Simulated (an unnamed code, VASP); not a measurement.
## CaB2: VASP beside the unnamed code

The input INCAR:

```
ALGO     = Normal         # electronic algorithm
EDIFF    = 1E-6           # SCF threshold, eV
ENCUT    = 500            # plane-wave cutoff, eV
GGA      = PE             # functional
GGA_COMPAT= False        
ISIF     = 2              # what is computed and relaxed
ISMEAR   = -1             # smearing method
LASPH    = True           # aspherical terms in the spheres
LCHARG   = False          # write CHGCAR
LREAL    = False          # projectors in reciprocal space
LWAVE    = False          # write WAVECAR
NBANDS   = 15             # bands
NELM     = 120            # most SCF steps
PREC     = Accurate       # precision mode
SIGMA    = 0.05           # smearing width, eV
```

KPOINTS

```
k-points
0
Gamma
  9 9 6
```

Contents of POSCAR:

```
CaB2
1.0
    3.2264302843      0.0000000000      0.0000000000
   -1.6132151421      2.7941705897      0.0000000000
    0.0000000000      0.0000000000      4.0673920000
Ca B
1 2
Direct
    0.0000000000      0.0000000000      0.0024585779
    0.6666666667      0.3333333333      0.5000000000
    0.3333333333      0.6666666667      0.5000000000
```

Input for the unnamed code:

```yaml
crystal:
  lattice:
    - [3.2264302843, 0.0, 0.0]
    - [-1.6132151421, 2.7941705897, 0.0]
    - [0.0, 0.0, 4.067392]
  atoms:
    - { symbol: Ca, position: [0.0, 0.0, 0.0024585779] }
    - { symbol: B, position: [0.6666666667, 0.3333333333, 0.5] }
    - { symbol: B, position: [0.3333333333, 0.6666666667, 0.5] }
hamiltonian:
  xc: pbe
kpoints:
  mp_grid: { grid: [9, 9, 6] }
scf:
  occupations: { method: fermi_dirac, width: 0.05 }
  convergence: { dr2_threshold: 1.0e-11 }
basis:
  ecutwfc: 750
output:
  forces: true
```

Alike in both runs: task single point; functional PBE; k mesh 9 × 9 × 6; occupations fermi-dirac, width 0.05 eV; no spin polarisation.

|  | VASP | unnamed code |
| --- | --- | --- |
| version | VASP 6.6.1 | unnamed code |
| potentials or method | VASP PAW PBE potentials, release 64 (Ca_sv, B) | scalar-relativistic, plane waves, PAW |
| plane-wave cutoff (eV) | 500 | 750 |
| valence electrons in the cell | 16 | 16 |

|  | VASP | unnamed code | unnamed code less VASP |
| --- | --- | --- | --- |
| rms of the force components (eV/Å) | 0.029 | 0.029 | -0.0005 |

Atom by atom the forces differ by 0.000 eV/Å (rms over components).

Time and hardware:

- unnamed code: 8.5 s of wall time on 2 threads of an AMD EPYC (Zen 3), started by `dft run input.yaml --threads 2 --pin off --max-ram 6144MiB --backend cpu --events-out ev --progress --plain --runs-dir out`.

Each run was timed once on a shared host, so it is rough. A run may also have computed things that aren't shown. The unnamed code was a development build. These times show the scale of the cost.
